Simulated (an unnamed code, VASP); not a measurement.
Sr in VASP and in the unnamed code

The input INCAR:

```
SYSTEM = Sr
  ALGO = Normal
  EDIFF = 1E-6
  ENCUT = 520
  GGA = PE
  ISIF = 2
  ISMEAR = -1
  LASPH = .True.
  LCHARG = .False.
  LREAL = .False.
  LWAVE = .False.
  NBANDS = 11
  NELM = 100
  PREC = Accurate
  SIGMA = 0.05
```

KPOINTS

```
k-points
0
Gamma
  8 8 8
  0 0 0
```

POSCAR

```
Sr
1.0
   -2.4250000000      2.4250000000      2.4250000000
    2.4250000000     -2.4250000000      2.4250000000
    2.4250000000      2.4250000000     -2.4250000000
Sr
1
Direct
    0.0000000000      0.0000000000      0.0000000000
```

Input for the unnamed code:

```yaml
crystal:
  lattice:
    - [-2.425, 2.425, 2.425]
    - [2.425, -2.425, 2.425]
    - [2.425, 2.425, -2.425]
  atoms:
    - { symbol: Sr, position: [0.0, 0.0, 0.0] }
kpoints:
  mp_grid: { grid: [8, 8, 8] }
scf:
  occupations: { method: fermi_dirac, width: 0.05 }
hamiltonian:
  xc: pbe
  pseudopotentials: { kind: all_electron, lapw: { basis_error: 0.0005 } }
output:
  forces: true
  stress: true
  eigenvalues: true
```

Alike in both runs: task single point; functional PBE; k mesh 8 × 8 × 8; occupations fermi-dirac, width 0.05 eV; no spin polarisation.

```csv
,VASP,unnamed code
version,VASP 6.6.1,unnamed code
potentials or method,"VASP PAW PBE potentials, release 64 (Sr_sv), cutoff 520 eV","all-electron LAPW, scalar-relativistic"
```

```tsv
	VASP	unnamed code	unnamed code less VASP
pressure (GPa)	-0.6	-0.6	-0.01
```

The unnamed code ran all-electron here, and VASP with PAW potentials.
